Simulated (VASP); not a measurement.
# ZrS2 (P2_1/m) in VASP: single point with PBE+D3(BJ)

Aim: the single point of ZrS2 with PBE+D3(BJ).

All numbers are computed with VASP 6.6.1; they aren't measurements. Logs are shortened: lines on timing, memory, paths and dates and some standing lists are left out, and cuts for length are marked.

## (1) The cell of the first run

It takes space group P2_1/m (No. 11, monoclinic). The conventional cell has a = 5.722 Å, b = 3.635 Å, c = 12.915 Å, α = 90.00°, β = 102.80°, γ = 90.00°. Within 3.3 Å of Zr (site symmetry m) lie 6 S at 2.52 to 2.56 Å. Within 3.4 Å of Zr (site symmetry m) lie 6 S at 2.56 Å. S (site symmetry m) has 2 S at 2.10 Å and 3 Zr at 2.52 to 2.56 Å within 2.8 Å. S (site symmetry m) has 3 Zr at 2.56 Å and 10 S at 3.50 to 3.64 Å within 3.7 Å. Within 3.7 Å of S (site symmetry m) lie 3 Zr at 2.56 Å and 12 S at 3.50 to 3.64 Å. Within 3.7 Å of S (site symmetry m) lie 3 Zr at 2.56 Å and 12 S at 3.50 to 3.64 Å.

## (2) Single point, PBE+D3(BJ)

Contents of INCAR:

```
ALGO = Normal
EDIFF = 1E-6
ENCUT = 520
GGA = PE
ISIF = 2
ISMEAR = 0
IVDW = 12
LASPH = T
LCHARG = F
LREAL = F
LWAVE = F
NBANDS = 60
NELM = 100
PREC = Accurate
SIGMA = 0.05
```

Contents of KPOINTS:

```
k-points
0
Gamma
  7 5 2
```

Contents of POSCAR:

```
ZrS2
1.0
    1.8177468622     -3.1484299206      0.0000000000
    0.0000000000      0.0000000000     -5.7220639572
   10.9064811732      6.2968598413     -2.8610319786
Zr S
4 8
Direct
    0.5000000000     -0.0625000000      0.1250000000
    0.0000000000     -0.1875000000      0.3750000000
    0.5000000000     -0.3125000000      0.6250000000
    0.0000000000     -0.4375000000      0.8750000000
    0.5000000000      0.2656146882      0.9583333333
    0.0000000000      0.6406146882      0.2083333333
    0.5000000000      0.5156146882      0.4583333333
    0.0000000000      0.3906146882      0.7083333333
    1.0000000000      0.2343853118      0.0416666667
    0.5000000000      0.1093853117      0.2916666667
    0.0000000000     -0.0156146882      0.5416666667
    0.5000000000     -0.1406146882      0.7916666667
```

Potentials or basis: VASP PAW PBE potentials, release 64 (Zr_sv, S).

Command:

```console
$ cat potpaw_PBE.64/Zr_sv/POTCAR potpaw_PBE.64/S/POTCAR > POTCAR
$ mpirun -np 1 vasp_std > vasp.out
```

OUTCAR:

```text
EDIFF = 1E-6
   ENCUT = 520
   GGA = PE
   ISIF = 2
   ISMEAR = 0
   IVDW = 12
   LASPH = T
   LREAL = F
   NELM = 100
   PREC = Accurate
 IVDW          = 12

 ion  position               nearest neighbor table
   1  0.500  0.938  0.125-   5 2.52   9 2.56   6 2.56   6 2.56   9 2.56  10 2.56   2 3.64   2 3.64

   2  0.000  0.812  0.375-  10 2.56  10 2.56   7 2.56   7 2.56   6 2.56  11 2.56   1 3.64   3 3.64
                             1 3.64   3 3.64
   3  0.500  0.688  0.625-  11 2.56   8 2.56   8 2.56  11 2.56   7 2.56  12 2.56   2 3.64   4 3.64
                             2 3.64   4 3.64
   4  0.000  0.562  0.875-   9 2.52  12 2.56   5 2.56   5 2.56  12 2.56   8 2.56   3 3.64   3 3.64

   5  0.500  0.266  0.958-   9 2.10   9 2.10   1 2.52   4 2.56   4 2.56
   6  0.000  0.641  0.208-   1 2.56   1 2.56   2 2.56
   7  0.500  0.516  0.458-   2 2.56   2 2.56   3 2.56
   8  0.000  0.391  0.708-   3 2.56   3 2.56   4 2.56
   9  0.000  0.234  0.042-   5 2.10   5 2.10   4 2.52   1 2.56   1 2.56
  10  0.500  0.109  0.292-   2 2.56   2 2.56   1 2.56
  11  0.000  0.984  0.542-   3 2.56   3 2.56   2 2.56
  12  0.500  0.859  0.792-   4 2.56   4 2.56   3 2.56

  LATTYP: Found a base centered orthorhombic cell.
 ALAT       =     5.7220639572
 B/A-ratio  =     4.4018101778
 C/A-ratio  =     0.6353465728

  Lattice vectors:

 A1 = ( -10.9064811732,  -6.2968598413,  -2.8610319786)
 A2 = (  10.9064811732,   6.2968598413,  -2.8610319786)
 A3 = (   1.8177468622,  -3.1484299206,   0.0000000000)

Analysis of symmetry for initial positions (statically):
=====================================================================
 Subroutine PRICEL returns:
 Original cell was already a primitive cell.

 Routine SETGRP: Setting up the symmetry group for a
 base centered orthorhombic supercell.

 Subroutine GETGRP returns: Found  4 space group operations
 (whereof  2 operations were pure point group operations)
 out of a pool of  8 trial point group operations.

The static configuration has the point symmetry C_1h.
 The point group associated with its full space group is C_2h.

Analysis of symmetry for dynamics (positions and initial velocities):
=====================================================================
 Subroutine PRICEL returns:
 Original cell was already a primitive cell.

 Routine SETGRP: Setting up the symmetry group for a
 base centered orthorhombic supercell.

 Subroutine GETGRP returns: Found  4 space group operations
 (whereof  2 operations were pure point group operations)
 out of a pool of  8 trial point group operations.

The dynamic configuration has the point symmetry C_1h.
 The point group associated with its full space group is C_2h.

 Subroutine INISYM returns: Found  4 space group operations
 (whereof  2 operations are pure point group operations),
 and found     1 'primitive' translations

----------------------------------------------------------------------------------------

                                     Primitive cell

  volume of cell :     261.9812

  direct lattice vectors                    reciprocal lattice vectors
     1.817746862 -3.148429921  0.000000000     0.137532901 -0.238213973  0.000000000
     0.000000000  0.000000000 -5.722063957    -0.034383225 -0.019851164 -0.174762115
    10.906481173  6.296859841 -2.861031979     0.068766451  0.039702329  0.000000000

  length of vectors
     3.635493724  5.722063957 12.914614955     0.275065803  0.179215155  0.079404658

  position of ions in fractional coordinates (direct lattice)
     0.500000000  0.937500000  0.125000000
     1.000000000  0.812500000  0.375000000
     0.500000000  0.687500000  0.625000000
     1.000000000  0.562500000  0.875000000
     0.500000000  0.265614688  0.958333333
     1.000000000  0.640614688  0.208333333
     0.500000000  0.515614688  0.458333333
     1.000000000  0.390614688  0.708333333
[... 50 lines left out ...]
|     Your reciprocal lattice and k-lattice belong to different lattice       |
|     classes:                                                                |
|                                                                             |
|        The reciprocal lattice is base centered orthorhombic,                |
|        whereas your k-lattice is simple monoclinic.                         |
|                                                                             |
|     Results are often still useful ...                                      |
|                                                                             |
 -----------------------------------------------------------------------------

 WARNING: IBZKPT: internal override: KBLOWUP is changed to .FALSE.
      ... skipping the blow-up phase ...

 Subroutine IBZKPT returns following result:
 ===========================================

 Found     24 irreducible k-points:

 Following reciprocal coordinates:
            Coordinates               Weight
  0.000000  0.000000  0.000000      1.000000
  0.142857  0.000000 -0.000000      2.000000
  0.285714  0.000000 -0.000000      2.000000
  0.428571  0.000000  0.000000      2.000000
  0.000000  0.200000  0.000000      2.000000
  0.142857  0.200000  0.000000      4.000000
[... 16 lines left out ...]
  0.285714  0.400000  0.500000      4.000000
  0.428571  0.400000  0.500000      4.000000
   k-points           NKPTS =     24   k-points in BZ     NKDIM =     24   number of bands    NBANDS=     60
   number of dos      NEDOS =    301   number of ions     NIONS =     12
   total plane-waves  NPLWV = 129024
   dimension x,y,z NGX =    28 NGY =   48 NGZ =   96
   dimension x,y,z NGXF=    56 NGYF=   96 NGZF=  192
   ions per type =               4   8
   NGX,Y,Z   is equivalent  to a cutoff of  12.80, 13.95, 12.36 a.u.
   NGXF,Y,Z  is equivalent  to a cutoff of  25.61, 27.89, 24.72 a.u.
 SYSTEM =  unknown system
   PREC   = accura    normal or accurate (medium, high low for compatibility)
   ISTART =      0    job   : 0-new  1-cont  2-samecut
   ICHARG =      2    charge: 1-file 2-atom 10-const
   ISPIN  =      1    spin polarized calculation?
   LNONCOLLINEAR =      F non collinear calculations
   LSORBIT =      F    spin-orbit coupling
   LASPH  =      T    aspherical Exc in radial PAW
   ENCUT  =  520.0 eV  38.22 Ry    6.18 a.u.   6.76 10.64 24.01*2*pi/ulx,y,z
   NELM   =    100;   NELMIN=  2; NELMDL= -5     # of ELM steps
   EDIFF  = 0.1E-05   stopping-criterion for ELM
   LREAL  =      F    real-space projection
   EDIFFG = 0.1E-04   stopping-criterion for IOM
   NSW    =      0    number of steps for IOM
   IBRION =     -1    ionic relax: 0-MD 1-quasi-New 2-CG
   NFREE  =      0    steps in history (QN), initial steepest desc. (CG)
   ISIF   =      2    stress and relaxation
   ISYM   =      2    0-nonsym 1-usesym 2-fastsym
   POTIM  = 0.5000    time-step for ionic-motion
   TEBEG  =    0.0;   TEEND  =   0.0 temperature during run
   PSTRESS=    0.0 pullay stress
   NELECT =      96.0000    total number of electrons
   NUPDOWN=      -1.0000    fix difference up-down
   EMIN   =  10.00;   EMAX   =-10.00  energy-range for DOS
   EFERMI =   0.00;   METHOD = LEGACY
   ISMEAR =     0;   SIGMA  =   0.05  broadening in eV -4-tet -1-fermi 0-gaus
   EFERMI_NEDOS =   21; number of points for ismear=-14 and -15
   IALGO  =     38    algorithm
   IMIX   =      4    mixing-type and parameters
     AMIX     =   0.40;   BMIX     =  1.00
     AMIX_MAG =   1.60;   BMIX_MAG =  1.00
  volume/ion in A,a.u.               =      21.83       147.33
  Fermi-wavevector in a.u.,A,eV,Ry     =   1.171499  2.213812 18.672766  1.372410
  Thomas-Fermi vector in A             =   2.307942
   LORBIT       =      0    0 simple, 1 ext, 2 COOP (PROOUT), +10 PAW based schemes
   GGA     = PE    functional components
   LHFCALC =     F    Hartree Fock is set to
   AEXX    =    0.0000 exact exchange contribution
   IVDW    =    12    specifies the selected vdW correction
   LEPSILON=     F    determine dielectric tensor
   LRPA    =     F    only Hartree local field effects (RPA)
 non-spin polarized calculation
 Gauss-broadening in eV      SIGMA  =   0.05
  energy-cutoff  :      520.00
  volume of cell :      261.98
 maximum number of plane-waves:      7096
 NGX is ok and might be reduce to    28
   NGX = 13   NGY = 21   NGZ = 47

 number of electron      96.0000004 magnetization

 Free energy of the ion-electron system (eV)
  ---------------------------------------------------
  ext. energy  EPLUGINS =         0.00000000
  ---------------------------------------------------
  free energy    TOTEN  =       -80.25838513 eV

  energy without entropy =      -80.25515812  energy(sigma->0) =      -80.25677162

 E-fermi :   6.3046     XC(G=0):  -9.7607

 val. band max:        6.3013770788   @ k =   0.4286   0.2000   0.0000
 cond. band min:       6.3583329017   @ k =   0.4286   0.4000  -0.0000
 fundamental gap:      0.0569558229
 Fermi energy:         6.3045547146

 k-point     1 :       0.0000    0.0000    0.0000
  band No.  band energies     occupation
      1     -43.4458      2.00000
      2     -43.4389      2.00000
      3     -43.4329      2.00000
      4     -43.4279      2.00000
      5     -21.6754      2.00000
      6     -21.5856      2.00000
[... 1501 lines left out ...]
     59       8.9139      0.00000
     60       9.1326      0.00000

------------------------ aborting loop because EDIFF is reached ----------------------------------------

 Edisp (eV)   -4.33782

 E8    (eV) :    -1.8411

  FORCE on cell =-STRESS in cart. coord.  units (eV):
  Direction    XX          YY          ZZ          XY          YZ          ZX
  --------------------------------------------------------------------------------------
  -------------------------------------------------------------------------------------
  Total       1.82889     9.00891     1.35391    -6.21808     0.31914     0.55277
  in kB      11.18481    55.09508     8.28001   -38.02741     1.95174     3.38052
  external pressure =       24.85 kB  Pullay stress =        0.00 kB

 VOLUME and BASIS-vectors are now :
 -----------------------------------------------------------------------------
  energy-cutoff  :      520.00
  volume of cell :      261.98
      direct lattice vectors                 reciprocal lattice vectors
     1.817746862 -3.148429921  0.000000000     0.137532901 -0.238213973  0.000000000
     0.000000000  0.000000000 -5.722063957    -0.034383225 -0.019851164 -0.174762115
    10.906481173  6.296859841 -2.861031979     0.068766451  0.039702329  0.000000000

 POSITION                                       TOTAL-FORCE (eV/Angst)
 -----------------------------------------------------------------------------------
      2.27218     -0.78711     -5.72206         0.843765      0.487148      0.361329
      4.08993      2.36132     -5.72206         0.249727      0.144180      0.013689
      7.72542      2.36132     -5.72206        -0.249727     -0.144180     -0.013689
      9.54317      5.50975     -5.72206        -0.843765     -0.487148     -0.361329
     11.36092      4.46028     -4.26169        -2.605576     -1.504330      1.464688
      2.27218      1.31185     -4.26169        -0.505854     -0.292055      0.174079
      5.90768      1.31185     -4.26169         0.024237      0.013993      0.091735
      7.72542      4.46028     -4.26169         0.501089      0.289304      0.069090
      0.45444      0.26237     -1.46038         2.605576      1.504330     -1.464688
      4.08993      0.26237     -1.46038        -0.501089     -0.289304     -0.069090
      5.90768      3.41080     -7.18244        -0.024237     -0.013993     -0.091735
      9.54317      3.41080     -7.18244         0.505854      0.292055     -0.174079
 -----------------------------------------------------------------------------------
    total drift:                                0.000000      0.000000     -0.000000

  FREE ENERGIE OF THE ION-ELECTRON SYSTEM (eV)
  ---------------------------------------------------
  free  energy   TOTEN  =       -84.5962030156 eV

  energy  without entropy=      -84.5929760110  energy(sigma->0) =      -84.59458951
```

It took 3.6 min on 1 thread of Intel Xeon 6975P-C (Granite Rapids), shared host; peak memory 0.5 GiB.

Results:

| Item | Value |
| --- | --- |
| Free energy | -84.5962 eV |
| Pressure | 2.5 GPa |
| Largest force | 3.346 eV/Å |
| Band gap on the k mesh | zero (bands 48 and 49 overlap by 0.24 eV) |
| Dispersion energy per atom | -0.361 eV |

Forces in eV/Å, atoms in the order of the input:
```
Zr   0.844  0.487  0.361
Zr   0.250  0.144  0.014
Zr  -0.250 -0.144 -0.014
Zr  -0.844 -0.487 -0.361
S   -2.606 -1.504  1.465
S   -0.506 -0.292  0.174
S    0.024  0.014  0.092
S    0.501  0.289  0.069
S    2.606  1.504 -1.465
S   -0.501 -0.289 -0.069
S   -0.024 -0.014 -0.092
S    0.506  0.292 -0.174
```

Caveat: forces of over 1 eV/Å act on the atoms, so gaps and moduli don't describe the material at rest.
